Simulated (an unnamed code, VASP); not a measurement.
SiO2 in VASP and in the unnamed code

The input INCAR:

```
PREC = Accurate
ENCUT = 520
EDIFF = 1E-6
ISMEAR = 0
SIGMA = 0.02
LREAL = F
LASPH = T
NELM = 80
ALGO = Normal
ISIF = 2
LWAVE = F
LCHARG = F
GGA = PE
NBANDS = 25
```

KPOINTS

```
Automatic mesh
0
Gamma
  2 2 4
```

POSCAR

```
SiO2
1.0
   -2.3885848797      2.4146137571      3.7697606263
    2.3704856368     -2.3478870885      3.7159729780
    2.4211115729      2.3804137817     -3.7274496093
Si O
2 4
Direct
   -0.0307515946     -0.0022305666     -0.0007496808
    0.7266070421      0.2897720004      0.5390523173
    0.9500067252      0.6383290985      0.8484468233
    0.3664321211      0.2330867362      0.3625046623
    0.7375185214      0.1218099156      0.1393711296
    0.8822663358      0.0196771364      0.6449320950
```

Input for the unnamed code:

```yaml
crystal:
  lattice:
    - [-2.3885848797, 2.4146137571, 3.7697606263]
    - [2.3704856368, -2.3478870885, 3.715972978]
    - [2.4211115729, 2.3804137817, -3.7274496093]
  atoms:
    - { symbol: Si, position: [-0.0307515946, -0.0022305666, -0.0007496808] }
    - { symbol: Si, position: [0.7266070421, 0.2897720004, 0.5390523173] }
    - { symbol: O, position: [0.9500067252, 0.6383290985, 0.8484468233] }
    - { symbol: O, position: [0.3664321211, 0.2330867362, 0.3625046623] }
    - { symbol: O, position: [0.7375185214, 0.1218099156, 0.1393711296] }
    - { symbol: O, position: [0.8822663358, 0.0196771364, 0.644932095] }
basis:
  ecutwfc: 420
kpoints:
  mp_grid: { grid: [2, 2, 4] }
hamiltonian:
  xc: pbe
scf:
  occupations: { method: gaussian, width: 0.02 }
output:
  forces: true
  stress: true
  eigenvalues: true
```

Change from the starting cell: kmesh displaced: [2, 2, 4] Gamma-centred.

Alike in both runs: task single point; functional PBE; k mesh 2 × 2 × 4; occupations gaussian, width 0.02 eV; no spin polarisation.

```csv
,VASP,unnamed code
version,VASP 6.6.1,unnamed code
potentials or method,"VASP PAW PBE potentials, release 64 (Si, O), cutoff 520 eV","scalar-relativistic, plane waves, PAW"
valence electrons in the cell,32,32
```

The unnamed code gave:

```
gap on the k mesh at the Fermi level (eV)                     : 5.65
least direct gap on the mesh (eV)                             : 5.65
pressure (GPa)                                                : 11.5
traceless stress, the component that is largest in VASP (GPa) : 12.70
rms of the force components (eV/Å)                            : 2.907
```

**Question.** Estimate VASP's values.

**Answer.** gap on the k mesh at the Fermi level (eV): 5.65; least direct gap on the mesh (eV): 5.65; pressure (GPa): 11.6; traceless stress, the component that is largest in VASP (GPa): 12.66; rms of the force components (eV/Å): 2.916.

Atom by atom the forces differ by 0.031 eV/Å (rms over components).

The k mesh is coarse, so the values compare programs but aren't converged.

How long it took:

|  | VASP | unnamed code |
| --- | --- | --- |
| wall time | not given | 2.2 s |
| run on | 1 core | 1 thread |
| processor | Intel Xeon 8259CL | Arm Neoverse V2 |
| launch command | `mpirun -np 1 vasp_std > vasp.out` | `dft run input.yaml --threads 1 --pin off --max-ram 2560MiB --backend cpu --events-out ev --progress --plain --runs-dir out` |

Each run was timed once on a host shared with other jobs, which can slow it. A run may also have computed things that aren't shown. The unnamed code was a development build.
